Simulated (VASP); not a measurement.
Ta: density of states with PBE

Ta:

```xyz
1
Lattice="2.7417 0.0000 0.0000 0.0000 2.7417 0.0000 0.0000 0.0000 2.7417" Properties=species:S:1:pos:R:3 pbc="T T T"
Ta    0.0000    0.0000    0.0000
```

```
Program                 : VASP 6.6.1
Task                    : density of states
Functional              : PBE
Potentials or basis     : VASP PAW PBE potentials, release 64 (Ta_pv)
Cutoff                  : 520 eV
k mesh                  : 13 × 13 × 13
Occupations             : fermi-dirac, width 0.03 eV
Spin                    : no spin polarisation
Dipole correction       : no
k mesh for the DOS      : 20 × 20 × 20
Occupations for the DOS : tetrahedron
Further INCAR settings  : ALGO = Normal; EDIFF = 1e-06
```

| Quantity | Value |
| --- | --- |
| Valence electrons inside the program's atomic spheres | Ta 8.96 |

Levels at points of the mesh, in eV from the Fermi level:
```tsv
k point	band 4	band 5	band 6	band 7	band 8	band 9
(0.00, 0.00, 0.00)	-7.22	-2.56	-2.56	6.15	6.15	6.15
(0.50, 0.00, 0.00)	-3.74	-1.60	0.02	2.44	2.44	6.55
(0.50, 0.50, 0.00)	-3.90	-1.37	3.22	3.22	5.13	5.13
(0.50, 0.50, 0.50)	-2.25	-2.25	-2.25	7.65	8.94	8.94
```

Run time: 22 s on 1 thread of Intel(R) Xeon(R) Platinum 8488C (Sapphire Rapids) (shared host), peak memory 0.17 GiB.

Caveat: spin-orbit coupling is left out, which moves the levels of the heavy elements.
